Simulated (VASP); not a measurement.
Set up this calculation in VASP 6.6.1, as the native input.

| Quantity | Value |
| --- | --- |
| Task | single point |
| Functional | PBEsol |
| Potentials or basis | VASP PAW PBE potentials, release 64 (La) |
| Cutoff | 520 eV |
| k mesh | 13 × 13 × 7 |
| Occupations | fermi-dirac, width 0.08 eV |
| Spin | no spin polarisation |
| Dipole correction | no |
| Further INCAR settings | ALGO = Normal; EDIFF = 1e-06; NBANDS = 18 |

The structure of La lies in POSCAR:

```
La
1.0
    3.4757208912      0.0000000000      0.0000000000
   -1.7378604456      3.0100625882      0.0000000000
    0.0000000000      0.0000000000      5.7633053493
La
2
Direct
    0.3333333333      0.6666666667      0.2500000000
    0.6666666667      0.3333333333      0.7500000000
```

These files were run (other wordings do the same):

INCAR

```
  ALGO = Normal
  EDIFF = 1E-6
  ENCUT = 520
  GGA = PS
  ISIF = 2
  ISMEAR = -1
  LASPH = T
  LCHARG = T
  LELF = T
  LREAL = F
  LVHAR = T
  LWAVE = F
  NBANDS = 18
  NELM = 80
  PREC = Accurate
  SIGMA = 0.08
```

KPOINTS

```
k-points
0
Gamma
  13 13 7
```

Potentials or basis: VASP PAW PBE potentials, release 64 (La).

Command:

```bash
$ cat potpaw_PBE.64/La/POTCAR > POTCAR
$ mpirun -np 1 vasp_std > vasp.out
```

It gave:

The pressure is 4.1 GPa. The band gap on the k mesh is zero (bands 11 and 12 overlap by 1.61 eV).

Caveat: the cell stands under pressure; the PAW data sets were made with another functional, which shifts forces and pressure a little; spin-orbit coupling is left out, which moves the levels of the heavy elements.

It took 65 s on 1 thread of Intel Xeon 8481C, on a shared host, peak memory 0.25 GiB.
